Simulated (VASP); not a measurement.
A run of VASP 6.6.1 is set up as follows.

INCAR

```
ALGO = Normal
EDIFF = 1E-6
ENCUT = 500
GGA = PS
GGA_COMPAT = False
ISIF = 2
ISMEAR = 0
LASPH = True
LCHARG = True
LELF = True
LREAL = False
LVHAR = True
LWAVE = False
NBANDS = 15
NELM = 120
PREC = Accurate
SIGMA = 0.02
```

File KPOINTS:

```
k-points
0
Gamma
  6 6 6
```

File POSCAR:

```
CaSe
1.0
    0.0000000000      3.3860970000      3.3860970000
    3.3860970000      0.0000000000      3.3860970000
    3.3860970000      3.3860970000      0.0000000000
Ca Se
1 1
Direct
    0.0000000000      0.0000000000      0.0000000000
    0.7500000000      0.7500000000      0.7500000000
```

Potentials or basis: VASP PAW PBE potentials, release 64 (Ca_sv, Se).

Command:

```sh
$ cat potpaw_PBE.64/Ca_sv/POTCAR potpaw_PBE.64/Se/POTCAR > POTCAR
$ mpirun -np 1 vasp_std > vasp.out
```

(1) Estimate the band gap on the k mesh.

(2) Estimate the pressure.

## Answers

(1) 2.78 eV, indirect (least direct gap 2.84 eV).

(2) -3.3 GPa.

Caveat: the cell differs from its parent crystal (strained); the PAW data sets were made with another functional, which shifts forces and pressure a little.

Run time: the PBEsol single point behind this (2 atoms in its input) took 10 s (wall time) on one MPI rank of Intel Xeon 6975P-C (Granite Rapids). The host was shared, so the time is rough.
